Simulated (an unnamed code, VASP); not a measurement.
One calculation of BPt, two programs

```
B Pt
1.0
     0.00000    2.26605    2.26605
     2.26605    0.00000    2.26605
     2.26605    2.26605    0.00000
B Pt
1 1
Direct
  0.50000 0.50000 0.50000
  0.00000 0.00000 0.00000
```

Change from the starting cell: species swapped into the AlN type (Fm-3m, No. 225).

Alike in both runs: functional PBE; k mesh 22 × 22 × 22; occupations gaussian, width 0.1 eV; no spin polarisation.

The unnamed code relaxed the structure, and its values are those at the end. VASP's run is a single point on that final structure, the one shown.

|  | VASP | unnamed code |
| --- | --- | --- |
| version | VASP 6.6.1 | unnamed code |
| potentials or method | VASP PAW PBE potentials, release 64 (B, Pt), cutoff 520 eV | scalar-relativistic, plane waves, PAW |
| valence electrons in the cell | 13 | 21 |

```tsv
	VASP	unnamed code	unnamed code less VASP
gap on the k mesh at the Fermi level (eV)	none	none	-
pressure (GPa)	-0.1	0.0	+0.11
```

A gap of «none» marks a metal or a gap that the smearing closes. VASP's potentials hold 13 valence electrons a cell and the unnamed code's 21, so a difference there can come from the potentials and not from the codes.

Neither program's run includes spin-orbit coupling.

Cost of the runs:

- unnamed code: 27 s of wall time on 1 thread of an Intel Xeon Platinum 8259CL (Skylake/Cascade Lake), started by `dft run input.yaml --threads 1 --pin off --max-ram 2560MiB --backend cpu --events-out ev --progress --plain --runs-dir out`.

Each time is that of a single run on a host shared with other jobs, which can slow it. The unnamed code's time covers its whole relaxation, of 4 steps. The unnamed code was a development build.
